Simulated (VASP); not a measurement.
# TaSi2 (P6_422) in VASP: a series of runs

TaSi2 is run at these levels: r2SCAN; tasks: single point.

Everything below comes from runs of VASP 6.6.1. Logs are shortened: lines on timing, memory, paths and dates and some standing lists are left out, and cuts for length are marked.

## 1. The cell of the first run

The structure is hexagonal, space group P6_422 (No. 181). The conventional cell has a = 4.780 Å, b = 4.780 Å, c = 6.555 Å, α = 90.00°, β = 90.00°, γ = 120.00°. Ta (site symmetry 222) has 10 Si at 2.60 to 2.83 Å and 4 Ta at 3.24 Å within 3.4 Å. Within 3.4 Å of Si (site symmetry 2) lie 9 Si at 2.55 to 3.33 Å and 5 Ta at 2.60 to 2.83 Å.

## 2. Single point, r2SCAN

Contents of POSCAR:

```
TaSi2
1.0
    4.7799675609      0.0000000000      0.0000000000
   -2.3899837804      4.1395733370      0.0000000000
    0.0000000000      0.0000000000      6.5547554180
Ta Si
3 6
Direct
    0.5000000000      0.0000000000      0.0000000000
    0.5000000000      0.5000000000      0.6666666667
    0.0000000000      0.5000000000      0.3333333333
    0.1582725688      0.3165451376      0.0000000000
    0.8417274312      0.1582725688      0.6666666667
    0.6834548624      0.8417274312      0.3333333333
    0.8417274312      0.6834548624      0.0000000000
    0.1582725688      0.8417274312      0.6666666667
    0.3165451376      0.1582725688      0.3333333333
```

Contents of INCAR.step1:

```
SYSTEM = TaSi2
PREC = Accurate ; ENCUT = 520
ISMEAR = 0 ; SIGMA = 0.1
LREAL = .FALSE. ; LASPH = .TRUE.
NELM = 60 ; NBANDS = 38
GGA = PE ; ALGO = Normal
EDIFF = 1E-4 ; LWAVE = .TRUE.
LCHARG = .FALSE.
```

Contents of INCAR.step2:

```
SYSTEM = TaSi2
PREC = Accurate ; ENCUT = 520
EDIFF = 1E-6 ; ISMEAR = 0
SIGMA = 0.1 ; LREAL = .FALSE.
LASPH = .TRUE. ; NELM = 60
ALGO = Normal ; ISIF = 2
LWAVE = .FALSE. ; LCHARG = .FALSE.
METAGGA = R2SCAN ; LMIXTAU = .TRUE.
NBANDS = 38 ; ISTART = 1
```

Contents of KPOINTS:

```
regular mesh
0
G
  12 12 6
  0 0 0
```

Potentials or basis: VASP PAW PBE potentials, release 64 (Ta_pv, Si).

Command:

```sh
$ cat potpaw_PBE.64/Ta_pv/POTCAR potpaw_PBE.64/Si/POTCAR > POTCAR
$ cp INCAR.step1 INCAR
$ mpirun -np 1 vasp_std > vasp.out
$ cp INCAR.step2 INCAR
$ mpirun -np 1 vasp_std > vasp.out
```

OUTCAR:

```text
SYSTEM = TaSi2
   PREC = Accurate
   ENCUT = 520
   EDIFF = 1E-6
   ISMEAR = 0
   LREAL = .FALSE.
   LASPH = .TRUE.
   NELM = 60
   ISIF = 2
   METAGGA = R2SCAN
   ISTART = 1

 ion  position               nearest neighbor table
   1  0.500  0.000  0.000-   6 2.60   9 2.60   8 2.60   5 2.60   4 2.73   7 2.73   4 2.73   7 2.73
                             4 2.83   7 2.83   2 3.24   2 3.24   3 3.24   3 3.24
   2  0.500  0.500  0.667-   4 2.60   7 2.60   6 2.60   9 2.60   5 2.73   8 2.73   8 2.73   5 2.73
                             8 2.83   5 2.83   1 3.24   1 3.24   3 3.24   3 3.24
   3  0.000  0.500  0.333-   4 2.60   7 2.60   5 2.60   8 2.60   6 2.73   9 2.73   9 2.73   6 2.73
                             6 2.83   9 2.83   1 3.24   1 3.24   2 3.24   2 3.24
   4  0.158  0.317  0.000-   9 2.55   5 2.55   3 2.60   2 2.60   7 2.62   1 2.73   1 2.73   1 2.83
                             7 2.83   7 2.83
   5  0.842  0.158  0.667-   4 2.55   6 2.55   1 2.60   3 2.60   8 2.62   2 2.73   2 2.73   2 2.83
                             8 2.83   8 2.83
   6  0.683  0.842  0.333-   7 2.55   5 2.55   1 2.60   2 2.60   9 2.62   3 2.73   3 2.73   3 2.83
                             9 2.83   9 2.83
   7  0.842  0.683  0.000-   6 2.55   8 2.55   3 2.60   2 2.60   4 2.62   1 2.73   1 2.73   1 2.83
                             4 2.83   4 2.83
   8  0.158  0.842  0.667-   7 2.55   9 2.55   1 2.60   3 2.60   5 2.62   2 2.73   2 2.73   2 2.83
                             5 2.83   5 2.83
   9  0.317  0.158  0.333-   4 2.55   8 2.55   1 2.60   2 2.60   6 2.62   3 2.73   3 2.73   3 2.83
                             6 2.83   6 2.83

  LATTYP: Found a hexagonal cell.
 ALAT       =     4.7799675609
 C/A-ratio  =     1.3712970506

  Lattice vectors:

 A1 = (   4.7799675609,   0.0000000000,   0.0000000000)
 A2 = (  -2.3899837804,   4.1395733370,   0.0000000000)
 A3 = (   0.0000000000,   0.0000000000,   6.5547554180)

Analysis of symmetry for initial positions (statically):
=====================================================================
 Subroutine PRICEL returns:
 Original cell was already a primitive cell.

 Routine SETGRP: Setting up the symmetry group for a
 hexagonal supercell.

 Subroutine GETGRP returns: Found 12 space group operations
 (whereof  4 operations were pure point group operations)
 out of a pool of 24 trial point group operations.

The static configuration has the point symmetry D_2 .
 The point group associated with its full space group is D_6 .

Analysis of symmetry for dynamics (positions and initial velocities):
=====================================================================
 Subroutine PRICEL returns:
 Original cell was already a primitive cell.

 Routine SETGRP: Setting up the symmetry group for a
 hexagonal supercell.

[... 133 lines left out ...]
   EFERMI =   0.00;   METHOD = LEGACY
   ISMEAR =     0;   SIGMA  =   0.10  broadening in eV -4-tet -1-fermi 0-gaus
   EFERMI_NEDOS =   21; number of points for ismear=-14 and -15
   IALGO  =     38    algorithm
   IMIX   =      4    mixing-type and parameters
     AMIX     =   0.40;   BMIX     =  1.00
     AMIX_MAG =   1.60;   BMIX_MAG =  1.00
  volume/ion in A,a.u.               =      14.41        97.25
  Fermi-wavevector in a.u.,A,eV,Ry     =   1.244670  2.352085 21.078181  1.549203
  Thomas-Fermi vector in A             =   2.378926
   LORBIT       =      0    0 simple, 1 ext, 2 COOP (PROOUT), +10 PAW based schemes
   METAGGA = R2SCAN    functional components
   LHFCALC =     F    Hartree Fock is set to
   AEXX    =    0.0000 exact exchange contribution
   IVDW    =     0    specifies the selected vdW correction
   LEPSILON=     F    determine dielectric tensor
   LRPA    =     F    only Hartree local field effects (RPA)
 non-spin polarized calculation
 Gauss-broadening in eV      SIGMA  =   0.10
  energy-cutoff  :      520.00
  volume of cell :      129.70
 maximum number of plane-waves:      3546
 NGX is ok and might be reduce to    36

 number of electron      57.0000003 magnetization

 Free energy of the ion-electron system (eV)
  ---------------------------------------------------
  ext. energy  EPLUGINS =         0.00000000
  ---------------------------------------------------
  free energy    TOTEN  =      -202.42621196 eV

  energy without entropy =     -202.41127348  energy(sigma->0) =     -202.41874272

 E-fermi :   9.4094     XC(G=0): -13.0047

 val. band max:        9.4025361461   @ k =   0.3333   0.0833   0.5000
 cond. band min:       9.4110211273   @ k =   0.0833   0.0833   0.3333
 fundamental gap:      0.0084849812
 Fermi energy:         9.4094472011

 k-point     1 :       0.0000    0.0000    0.0000
  band No.  band energies     occupation
      1     -26.2142      2.00000
      2     -26.2097      2.00000
      3     -26.2097      2.00000
      4     -26.1409      2.00000
      5     -26.1409      2.00000
      6     -26.0340      2.00000
[... 973 lines left out ...]
     37      13.7043      0.00000
     38      13.9936      0.00000

 [... further k-points ...]

------------------------ aborting loop because EDIFF is reached ----------------------------------------

  FORCE on cell =-STRESS in cart. coord.  units (eV):
  Direction    XX          YY          ZZ          XY          YZ          ZX
  --------------------------------------------------------------------------------------
  -------------------------------------------------------------------------------------
  Total        0.2404712      0.2404712      0.1880835      0.0000000      0.0000000      0.0000000
  in kB        2.9705487      2.9705487      2.3234017      0.0000000      0.0000000      0.0000000
  external PRESSURE =       2.7548330 kB  Pullay stress =       0.0000000 kB

 VOLUME and BASIS-vectors are now :
 -----------------------------------------------------------------------------
  energy-cutoff  :      520.00
  volume of cell :      129.70
      direct lattice vectors                 reciprocal lattice vectors
     4.779967561  0.000000000  0.000000000     0.209206441  0.120785395  0.000000000
    -2.389983780  4.139573337  0.000000000     0.000000000  0.241570790  0.000000000
     0.000000000  0.000000000  6.554755418     0.000000000  0.000000000  0.152560994

 POSITION                                       TOTAL-FORCE (eV/Angst)
 -----------------------------------------------------------------------------------
      2.38998      0.00000      0.00000        -0.000000     -0.000000      0.000000
      1.19499      2.06979      4.36984        -0.000000     -0.000000      0.000000
     -1.19499      2.06979      2.18492        -0.000000     -0.000000      0.000000
      0.00000      1.31036      0.00000        -0.000000     -0.007160      0.000000
      3.64516      0.65518      4.36984         0.006201     -0.003580     -0.000000
      1.25518      3.48439      2.18492         0.006201      0.003580     -0.000000
      2.38998      2.82921      0.00000         0.000000      0.007160      0.000000
     -1.25518      3.48439      4.36984        -0.006201      0.003580     -0.000000
      1.13481      0.65518      2.18492        -0.006201     -0.003580     -0.000000
 -----------------------------------------------------------------------------------
    total drift:                                0.000000      0.000000     -0.000001

  FREE ENERGIE OF THE ION-ELECTRON SYSTEM (eV)
  ---------------------------------------------------
  free  energy   TOTEN  =      -202.4262119615 eV

  energy  without entropy=     -202.4112734831  energy(sigma->0) =     -202.41874272
```

OUTCAR.step1:

```text
SYSTEM = TaSi2
   PREC = Accurate
   ENCUT = 520
   ISMEAR = 0
   LREAL = .FALSE.
   LASPH = .TRUE.
[... 1245 lines left out ...]
      2.38998      2.82921      0.00000        -0.000000     -0.065887     -0.000000
     -1.25518      3.48439      4.36984         0.057060     -0.032944     -0.000000
      1.13481      0.65518      2.18492         0.057060      0.032944     -0.000000
 -----------------------------------------------------------------------------------
    total drift:                                0.000000      0.000000      0.000000

  FREE ENERGIE OF THE ION-ELECTRON SYSTEM (eV)
  ---------------------------------------------------
  free  energy   TOTEN  =       -72.2371075720 eV

  energy  without entropy=      -72.2204500605  energy(sigma->0) =      -72.22877882
```

It took 10 min on 1 thread of Intel Xeon 6975P-C (Granite Rapids), shared host; peak memory 0.46 GiB.

Results:

| Property | Result |
| --- | --- |
| Free energy | -202.4262 eV |
| Pressure | 0.3 GPa |
| Largest force | 0.007 eV/Å |
| Band gap on the k mesh | zero (an odd number of electrons rules out a gap without spin polarisation) |

Forces in eV/Å, atoms in the order of the input:
```
Ta   0.000  0.000  0.000
Ta   0.000  0.000  0.000
Ta   0.000  0.000  0.000
Si   0.000 -0.007  0.000
Si   0.006 -0.004  0.000
Si   0.006  0.004  0.000
Si   0.000  0.007  0.000
Si  -0.006  0.004  0.000
Si  -0.006 -0.004  0.000
```

Levels at points of the mesh, in eV from the Fermi level:
```csv
k point,band 25,band 26,band 27,band 28,band 29,band 30,band 31,band 32,band 33,band 34
"(0.00, 0.00, 0.00)",-2.65,-2.65,-2.37,-2.37,-1.71,0.85,3.19,3.19,3.75,3.79
"(0.50, 0.00, 0.00)",-2.22,-1.15,-0.78,-0.13,-0.10,0.92,1.25,1.63,2.08,2.43
"(0.00, 0.00, 0.50)",-2.40,-2.31,-2.02,-2.02,1.25,1.25,2.82,2.82,3.70,3.70
"(0.50, 0.00, 0.50)",-2.19,-2.15,-1.95,-0.73,-0.33,1.64,2.10,2.67,2.70,2.82
```

Caveat: the PAW data sets were made with another functional, which shifts forces and pressure a little; spin-orbit coupling is left out, which moves the levels of the heavy elements; an odd number of electrons without spin polarisation forces a metal; a magnetic or distorted state may lie lower.

## 3. Single point, r2SCAN (biaxial strain in the a-b plane: +4.0 %, then relaxed in part)

Contents of POSCAR:

```
TaSi2
1.0
    4.9711662392      0.0000000000      0.0000000000
   -2.4855831196      4.3051562496      0.0000000000
    0.0000000000      0.0000000000      6.4645979470
Ta Si
3 6
Direct
    0.5000000000      0.0000000000      0.0000000000
    0.5000000000      0.5000000000      0.6666666667
    0.0000000000      0.5000000000      0.3333333333
    0.1569565255      0.3139130510      0.0000000000
    0.8430434745      0.1569565255      0.6666666667
    0.6860869490      0.8430434745      0.3333333333
    0.8430434745      0.6860869490      0.0000000000
    0.1569565255      0.8430434745      0.6666666667
    0.3139130510      0.1569565255      0.3333333333
```

Contents of INCAR.step1:

```
SYSTEM = TaSi2
ALGO = Normal
EDIFF = 1E-4
ENCUT = 520
GGA = PE
ISMEAR = 0
LASPH = .TRUE.
LCHARG = .FALSE.
LREAL = .FALSE.
LWAVE = .TRUE.
NBANDS = 38
NELM = 60
PREC = Accurate
SIGMA = 0.1
```

Contents of INCAR.step2:

```
SYSTEM = TaSi2
ALGO = Normal
EDIFF = 1E-7
ENCUT = 520
ISIF = 2
ISMEAR = 0
ISTART = 1
LASPH = .TRUE.
LCHARG = .FALSE.
LMIXTAU = .TRUE.
LREAL = .FALSE.
LWAVE = .FALSE.
METAGGA = R2SCAN
NBANDS = 38
NELM = 60
PREC = Accurate
SIGMA = 0.1
```

Contents of KPOINTS:

```
k-points
0
G
  12 12 6
  0 0 0
```

Potentials or basis: VASP PAW PBE potentials, release 64 (Ta_pv, Si).

Command:

```sh
$ cat potpaw_PBE.64/Ta_pv/POTCAR potpaw_PBE.64/Si/POTCAR > POTCAR
$ cp INCAR.step1 INCAR
$ mpirun -np 1 vasp_std > vasp.out
$ cp INCAR.step2 INCAR
$ mpirun -np 1 vasp_std > vasp.out
```

Wall time 28 min (1 thread of Intel Xeon 8259CL, shared host); peak memory 0.5 GiB.

It converged, with:

```yaml
Free_energy: -201.9613 eV
Pressure: -9.0 GPa
Largest_force: 0.006 eV/Å
Band_gap_on_the_k_mesh: zero (an odd number of electrons rules out a gap without spin polarisation)
```

Forces on the atoms (eV/Å):
```
Ta   0.000  0.000  0.000
Ta   0.000  0.000  0.000
Ta   0.000  0.000  0.000
Si   0.000 -0.006  0.000
Si   0.005 -0.003  0.000
Si   0.005  0.003  0.000
Si   0.000  0.006  0.000
Si  -0.005  0.003  0.000
Si  -0.005 -0.003  0.000
```

Stress tensor (GPa, compression positive):
```
-13.61   0.00   0.00
  0.00 -13.61   0.00
  0.00   0.00   0.11
```

Levels at points of the mesh, in eV from the Fermi level:
| k point | band 25 | band 26 | band 27 | band 28 | band 29 | band 30 | band 31 | band 32 | band 33 | band 34 |
| --- | --- | --- | --- | --- | --- | --- | --- | --- | --- | --- |
| (0.00, 0.00, 0.00) | -2.29 | -2.29 | -2.04 | -2.04 | -1.77 | 1.07 | 2.71 | 2.71 | 3.33 | 3.39 |
| (0.50, 0.00, 0.00) | -1.76 | -1.13 | -0.55 | -0.34 | 0.07 | 0.92 | 1.08 | 1.28 | 2.22 | 2.29 |
| (0.00, 0.00, 0.50) | -2.58 | -2.16 | -2.16 | -2.07 | 1.56 | 1.56 | 2.62 | 2.62 | 3.46 | 3.50 |
| (0.50, 0.00, 0.50) | -1.92 | -1.89 | -1.71 | -0.73 | -0.68 | 1.39 | 1.80 | 2.25 | 2.32 | 2.66 |

Caveat: the cell differs from its parent crystal (biaxial strain in the a-b plane: +4.0 %, then relaxed in part); the stress differs along the axes, from -14 to 0 GPa; the PAW data sets were made with another functional, which shifts forces and pressure a little; spin-orbit coupling is left out, which moves the levels of the heavy elements; an odd number of electrons without spin polarisation forces a metal; a magnetic or distorted state may lie lower.
